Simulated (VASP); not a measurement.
Here is a VASP 6.6.1 calculation.

INCAR

```
  PREC = Accurate
  ENCUT = 520
  EDIFF = 1E-7
  ISMEAR = 0
  SIGMA = 0.01
  LREAL = False
  LASPH = True
  NELM = 60
  ALGO = Normal
  ISIF = 2
  LWAVE = False
  LCHARG = False
  GGA = PE
  NBANDS = 26
```

The input KPOINTS:

```
Automatic mesh
0
Gamma
  1 1 1
```

The input POSCAR:

```
BiF3
1.0
   11.6100000000      0.0000000000      0.0000000000
    0.0000000000     12.0200000000      0.0000000000
    0.0000000000      0.0000000000     10.0300000000
Bi F
1 3
Direct
    0.4625925900      0.4998419300      0.5511764700
    0.6125839800      0.4998419300      0.4486540400
    0.3875969000      0.6253078200      0.4486540400
    0.3875969000      0.3743760400      0.4486540400
```

Potentials or basis: VASP PAW PBE potentials, release 64 (Bi_d, F).

Command:

```sh
$ cat potpaw_PBE.64/Bi_d/POTCAR potpaw_PBE.64/F/POTCAR > POTCAR
$ mpirun -np 1 vasp_gam > vasp.out
```

(1) Estimate the largest force.

(2) What does it give for the gap between the frontier levels?

Results:

(1) 0.197 eV/Å.

(2) 6.02 eV.

Caveat: spin-orbit coupling is left out, which moves the levels of the heavy elements.

Time and hardware: a run of the PBE single point behind this (4 atoms in its input) took 1.9 min of wall time on one MPI rank of AMD EPYC 7R43 (Zen 3). The host was shared with other jobs.
